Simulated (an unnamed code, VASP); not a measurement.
One calculation of TaO, two programs

```xyz
8
Lattice="4.9788 0.0000 0.0000 0.0000 4.5633 0.0000 0.0000 0.0000 4.5865" Properties=species:S:1:pos:R:3 pbc="T T T"
Ta    1.5347    2.2818    0.2660
Ta    4.0240    4.5633    0.2660
Ta    0.9547    0.0001    2.5593
Ta    3.4441    2.2816    2.5593
O     2.4895    0.8226    1.4129
O     4.9788    1.4591    1.4129
O    -0.0001    3.1042    3.7062
O     2.4893    3.7408    3.7062
```

Alike in both runs: functional PBE; k mesh 4 × 4 × 4; occupations gaussian, width 0.1 eV; no spin polarisation.

The unnamed code relaxed the structure, and its values are those at the end. VASP's run is a single point on that final structure, the one shown.

|  | VASP | unnamed code |
| --- | --- | --- |
| version | VASP 6.6.1 | unnamed code |
| potentials or method | VASP PAW PBE potentials, release 64 (Ta_pv, O), cutoff 520 eV | scalar-relativistic, plane waves, PAW |
| valence electrons in the cell | 68 | 76 |

```tsv
	VASP	unnamed code	unnamed code less VASP
gap on the k mesh at the Fermi level (eV)	none	none	-
pressure (GPa)	0.6	0.1	-0.49
rms of the force components (eV/Å)	0.012	0.005	-0.0072
```

A gap of «none» marks a metal or a gap that the smearing closes. VASP's potentials hold 68 valence electrons a cell and the unnamed code's 76, so a difference there can come from the potentials and not from the codes.

Spin-orbit coupling is off throughout.
